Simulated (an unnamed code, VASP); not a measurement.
## MgO in VASP and in the unnamed code

```
CELL_PARAMETERS angstrom
3.29422 0.00000 0.00000
-1.64711 2.85288 0.00000
0.00000 0.00000 28.00000
ATOMIC_POSITIONS crystal
Mg 0.33333 0.66667 0.50000
O 0.66667 0.33333 0.50000
```

Alike in both runs: functional PBE; dispersion D3(BJ); k mesh 6 × 6 × 1; occupations gaussian, width 0.1 eV; no spin polarisation.

The unnamed code relaxed the structure, and its values are those at the end. VASP's run is a single point on that final structure, the one shown.

|  | VASP | unnamed code |
| --- | --- | --- |
| version | VASP 6.6.1 | unnamed code |
| potentials or method | VASP PAW PBE potentials, release 64 (Mg, O), cutoff 520 eV | scalar-relativistic, plane waves, PAW |
| valence electrons in the cell | 8 | 16 |

VASP gave:

| Quantity | Value |
| --- | --- |
| gap on the k mesh at the Fermi level (eV) | 3.38 |
| least direct gap on the mesh (eV) | 3.71 |

Problem. Estimate the unnamed code's values.

Solution. gap on the k mesh at the Fermi level (eV): 3.39; least direct gap on the mesh (eV): 3.71.

VASP's potentials hold 8 valence electrons a cell and the unnamed code's 16, so a difference there can come from the potentials and not from the codes.

Run times:

|  | VASP | unnamed code |
| --- | --- | --- |
| wall time | not given | 13 s |
| run on | 1 core | 4 threads |
| processor | Intel Xeon 8259CL | Intel Xeon Platinum 8259CL (Skylake/Cascade Lake) |
| launch command | `mpirun -np 1 vasp_std > vasp.out` | `dft run input.yaml --threads 4 --pin off --max-ram 12288MiB --backend cpu --events-out ev --progress --plain --runs-dir out` |

Each time is that of a single run on a host shared with other jobs, which can slow it. The unnamed code's time covers its whole relaxation, of 9 steps. The unnamed code was a development build. These times show the scale of the cost.
